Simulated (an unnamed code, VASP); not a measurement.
## One calculation of CdTe, two programs

```xyz
2
Lattice="0.0000 3.2679 3.2679 3.2679 0.0000 3.2679 3.2679 3.2679 0.0000" Properties=species:S:1:pos:R:3 pbc="T T T"
Te    4.9018    4.9018    4.9018
Cd    0.0000    0.0000    0.0000
```

Alike in both runs: task single point; functional B3LYP5; k mesh 4 × 4 × 4; occupations fermi-dirac, width 0.05 eV; no spin polarisation.

```csv
,VASP,unnamed code
version,VASP 6.6.1,unnamed code
potentials or method,"VASP PAW PBE potentials, release 64 (Te, Cd)",unnamed-code PAW
plane-wave cutoff (eV),520,420
valence electrons in the cell,18,36
```

The unnamed code gave:

```
gap on the k mesh at the Fermi level (eV) : 1.77
least direct gap on the mesh (eV)         : 1.77
pressure (GPa)                            : 2.7
```

Problem. What did VASP give for the same quantities?

Solution. gap on the k mesh at the Fermi level (eV): 1.78; least direct gap on the mesh (eV): 1.78; pressure (GPa): 2.8.

VASP's potentials were made for PBE, not for B3LYP5. The functional is the same, so the differences come from potentials, cutoffs and numerics. VASP's potentials hold 18 valence electrons a cell and the unnamed code's 36, so a difference there can come from the potentials and not from the codes.

Spin-orbit coupling is off throughout.

Time and hardware:

|  | VASP | unnamed code |
| --- | --- | --- |
| wall time | not given | 22 s |
| run on | 1 core | 2 threads |
| processor | Intel Xeon Platinum 8488C (Sapphire Rapids) | Arm Neoverse N1 |
| launch command | `mpirun -np 1 vasp_std > vasp.out` | `dft run input.yaml --threads 2 --pin off --max-ram 5632MiB --backend cpu --events-out ev --progress --plain --runs-dir out` |

Each run was timed once on a shared host, so it is rough. A time includes anything else that the run computed. The unnamed code was a development build.
